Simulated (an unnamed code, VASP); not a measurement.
## Two plane-wave programs on Mg2HO2

The input INCAR:

```
ALGO = Normal
DIPOL = 0.5 0.5 0.262
EDIFF = 1E-6
ENCUT = 520
GGA = PE
GGA_COMPAT = False
IDIPOL = 3
ISIF = 2
ISMEAR = 0
IVDW = 12
LASPH = True
LCHARG = False
LDIPOL = True
LREAL = False
LWAVE = False
NBANDS = 28
NELM = 120
NELMDL = -8
PREC = Accurate
SIGMA = 0.05
```

KPOINTS

```
k-points
0
Gamma
  6 6 1
```

File POSCAR:

```
Mg2HO2
1.0
    6.5890342344      0.0000000000      0.0000000000
   -3.2945171172      5.7062710334      0.0000000000
    0.0000000000      0.0000000000     18.0000000000
Mg O H
4 4 2
Direct
    0.1666666667      0.3333333333      0.2222222222
    0.1666666667      0.8333333333      0.2222222222
    0.6666666667      0.3333333333      0.2222222222
    0.6666666667      0.8333333333      0.2222222222
    0.3333333333      0.1666666667      0.2222222222
    0.3333333333      0.6666666667      0.2222222222
    0.8333333333      0.1666666667      0.2222222222
    0.8333333333      0.6666666667      0.2222222222
    0.8069132762      0.8069122061      0.4222222222
    0.6930867238      0.6930877939      0.4222222222
```

Input for the unnamed code:

```yaml
crystal:
  lattice:
    - [6.5890342344, 0.0, 0.0]
    - [-3.2945171172, 5.7062710334, 0.0]
    - [0.0, 0.0, 18.0]
  atoms:
    - { symbol: Mg, position: [0.1666666667, 0.3333333333, 0.2222222222] }
    - { symbol: Mg, position: [0.1666666667, 0.8333333333, 0.2222222222] }
    - { symbol: Mg, position: [0.6666666667, 0.3333333333, 0.2222222222] }
    - { symbol: Mg, position: [0.6666666667, 0.8333333333, 0.2222222222] }
    - { symbol: O, position: [0.3333333333, 0.1666666667, 0.2222222222] }
    - { symbol: O, position: [0.3333333333, 0.6666666667, 0.2222222222] }
    - { symbol: O, position: [0.8333333333, 0.1666666667, 0.2222222222] }
    - { symbol: O, position: [0.8333333333, 0.6666666667, 0.2222222222] }
    - { symbol: H, position: [0.8069132762, 0.8069122061, 0.4222222222] }
    - { symbol: H, position: [0.6930867238, 0.6930877939, 0.4222222222] }
basis:
  ecutwfc: 420
kpoints:
  mp_grid: { grid: [6, 6, 1] }
hamiltonian:
  xc: pbe
  pseudopotentials: { kind: paw, paw: { folder: soft_1 } }
  dispersion: d3bj
scf:
  occupations: { method: gaussian, width: 0.05 }
output:
  forces: true
  eigenvalues: true
efield:
  axis: 3
  dipole_correction: true
  ramp_width: 0.04
```

Alike in both runs: task single point; functional PBE; dispersion D3(BJ); k mesh 6 × 6 × 1; occupations gaussian, width 0.05 eV; no spin polarisation.

|  | VASP | unnamed code |
| --- | --- | --- |
| version | VASP 6.6.1 | unnamed code |
| potentials or method | VASP PAW PBE potentials, release 64 (Mg, O, H) | scalar-relativistic, plane waves, PAW |
| plane-wave cutoff (eV) | 520 | 420 |
| valence electrons in the cell | 34 | 66 |

|  | VASP | unnamed code | unnamed code less VASP |
| --- | --- | --- | --- |
| gap on the k mesh at the Fermi level (eV) | 3.43 | 3.44 | +0.013 |
| least direct gap on the mesh (eV) | 3.53 | 3.54 | +0.012 |
| rms of the force components (eV/Å) | 0.009 | 0.014 | +0.0052 |

Atom by atom the forces differ by 0.007 eV/Å (rms over components). VASP's potentials hold 34 valence electrons a cell and the unnamed code's 66, so a difference there can come from the potentials and not from the codes. The unnamed code's warnings: structure snapped to symmetry.

Time and hardware:

- unnamed code: 12 s of wall time on 1 thread of an AMD EPYC 9R45 (Zen 5), started by `dft run input.yaml --threads 1 --pin off --max-ram 3072MiB --backend cpu --events-out ev --progress --plain --runs-dir out`.

Each time is that of a single run on a shared host, so it is rough. A time includes anything else that the run computed. The unnamed code was a development build. These times show the scale of the cost.
